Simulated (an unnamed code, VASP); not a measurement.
# One calculation of TaAs, two programs

Contents of INCAR:

```
SYSTEM = TaAs
PREC     = Accurate       ! precision mode
ENCUT    = 500            ! plane-wave cutoff, eV
EDIFF    = 1E-6           ! SCF threshold, eV
ISMEAR   = 0              ! smearing method
SIGMA    = 0.1            ! smearing width, eV
LREAL    = .False.        ! projectors in reciprocal space
LASPH    = .True.         ! aspherical terms in the spheres
NELM     = 120            ! most SCF steps
ALGO     = Normal         ! electronic algorithm
ISIF     = 2              ! what is computed and relaxed
LWAVE    = .False.        ! write WAVECAR
LCHARG   = .False.        ! write CHGCAR
GGA      = PE             ! functional
NBANDS   = 15             ! bands
GGA_COMPAT= .False.
```

Contents of KPOINTS:

```
regular mesh
0
Gamma
  15 15 14
  0 0 0
```

POSCAR

```
TaAs
1.0
    3.5801385929      0.0000000000      0.0000000000
   -1.7900692964      3.1004909705      0.0000000000
    0.0000000000      0.0000000000      3.2653695618
Ta As
1 1
Direct
    0.6666666700      0.3333333300      0.0000000000
    0.0000000000      0.0000000000      0.5000000000
```

Input for the unnamed code:

```yaml
crystal:
  lattice:
    - [3.5801385929, 0.0, 0.0]
    - [-1.7900692964, 3.1004909705, 0.0]
    - [0.0, 0.0, 3.2653695618]
  atoms:
    - { symbol: Ta, position: [0.66666667, 0.33333333, 0.0] }
    - { symbol: As, position: [0.0, 0.0, 0.5] }
basis:
  ecutwfc: 420
kpoints:
  mp_grid: { grid: [15, 15, 14] }
hamiltonian:
  xc: pbe
scf:
  occupations: { method: gaussian, width: 0.1 }
output:
  forces: true
  stress: true
  eigenvalues: true
```

Alike in both runs: task single point; functional PBE; k mesh 15 × 15 × 14; occupations gaussian, width 0.1 eV; no spin polarisation.

```csv
,VASP,unnamed code
version,VASP 6.6.1,unnamed code
potentials or method,"VASP PAW PBE potentials, release 64 (Ta_pv, As), cutoff 500 eV","scalar-relativistic, plane waves, PAW"
valence electrons in the cell,16,28
```

```csv
,VASP,unnamed code,unnamed code less VASP
gap on the k mesh at the Fermi level (eV),none,none,-
pressure (GPa),-0.7,-1.1,-0.40
"traceless stress, the component that is largest in VASP (GPa)",10.67,10.64,-0.027
```

A gap of «none» marks a metal or a gap that the smearing closes. VASP's potentials hold 16 valence electrons a cell and the unnamed code's 28, so a difference there can come from the potentials and not from the codes.

Neither program's run includes spin-orbit coupling.

Time and hardware:

- unnamed code: 19 s of wall time on 1 thread (processor not recorded), started by `dft run input.yaml --threads 1 --pin off --max-ram 1331MiB --backend cpu --events-out ev --progress --plain --runs-dir out`.

Each run was timed once on a host shared with other jobs, which can slow it. A run may also have computed things that aren't shown. The unnamed code was a development build.
